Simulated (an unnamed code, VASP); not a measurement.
## One calculation of SbPt, two programs

File INCAR:

```
SYSTEM = SbPt
PREC = Accurate
ENCUT = 430
EDIFF = 1E-8
ISMEAR = -1
SIGMA = 0.05
LREAL = .FALSE.
LASPH = .TRUE.
NELM = 120
ALGO = Normal
ISIF = 2
LWAVE = .FALSE.
LCHARG = .FALSE.
LEFG = .TRUE.
NBANDS = 41
GGA_COMPAT = .FALSE.
```

File KPOINTS:

```
regular mesh
0
G
  9 9 6
  0 0 0
```

POSCAR

```
SbPt
1.0
    4.1774426617      0.0000000000      0.0000000000
   -2.0887213308      3.6177714679      0.0000000000
    0.0000000000      0.0000000000      5.5392039000
Sb Pt
2 2
Direct
    0.6666666667      0.3333333333      0.7500000000
    0.3333333333      0.6666666667      0.2500000000
    0.0000000000      0.0000000000      0.5000000000
    0.0000000000      0.0000000000      0.0000000000
```

Input for the unnamed code:

```yaml
crystal:
  lattice:
    - [4.1774426617, 0.0, 0.0]
    - [-2.0887213308, 3.6177714679, 0.0]
    - [0.0, 0.0, 5.5392039]
  atoms:
    - { symbol: Sb, position: [0.6666666667, 0.3333333333, 0.75] }
    - { symbol: Sb, position: [0.3333333333, 0.6666666667, 0.25] }
    - { symbol: Pt, position: [0.0, 0.0, 0.5] }
    - { symbol: Pt, position: [0.0, 0.0, 0.0] }
kpoints:
  mp_grid: { grid: [9, 9, 6] }
  band_path:
    path:
      - [0.0, 0.0, 0.0]
      - [0.5, 0.0, 0.0]
      - [0.3333333333, 0.3333333333, 0.0]
      - [0.0, 0.0, 0.0]
      - [0.0, 0.0, 0.5]
      - [0.5, 0.0, 0.5]
      - [0.3333333333, 0.3333333333, 0.5]
      - [0.0, 0.0, 0.5]
      - [0.5, 0.0, 0.5]
    npoints: 14
scf:
  occupations: { method: fermi_dirac, width: 0.05 }
hamiltonian:
  xc: lda
  pseudopotentials: { kind: paw }
output:
  forces: true
  stress: true
  eigenvalues: true
  efg: { contact_densities: true }
  populations: true
  bader: true
  dos: { projected: true, de: 0.2, e_range: [-14, 8] }
  write_density: true
  write_potential: true
  elf: true
  volumetric_format: npy
```

Alike in both runs: task electric field gradients; functional LDA; k mesh 9 × 9 × 6; occupations fermi-dirac, width 0.05 eV; no spin polarisation.

```csv
,VASP,unnamed code
version,VASP 6.6.1,unnamed code
potentials or method,"VASP PAW LDA potentials, release 64 (Sb_d_GW, Pt_sv_GW)","PAW with the unnamed code's default frozen-core files, scalar-relativistic"
plane-wave cutoff (eV),430,420
valence electrons in the cell,66,66
```

|  | VASP | unnamed code | unnamed code less VASP |
| --- | --- | --- | --- |
| size of Vzz on the site where it differs most (V/Å²) | 105.0 | 54.3 | -50.65 |

LDA's correlation is that of Perdew and Zunger in VASP and of Perdew and Wang (1992) in the unnamed code.

Spin-orbit coupling is off throughout.

Time and hardware:

|  | unnamed code | VASP |
| --- | --- | --- |
| wall time | 25 s | not given |
| run on | 1 thread | 1 core |
| processor | Intel Xeon Platinum 8488C (Sapphire Rapids) | AMD EPYC 7R43 (Zen 3) |
| launch command | `dft run input.yaml --threads 1 --pin off --max-ram 4096MiB --backend cpu --events-out ev --progress --plain --runs-dir out` | `mpirun -np 1 vasp_std > vasp.out` |

Each run was timed once on a host shared with other jobs, which can slow it. A run may also have computed things that aren't shown. The unnamed code was a development build.
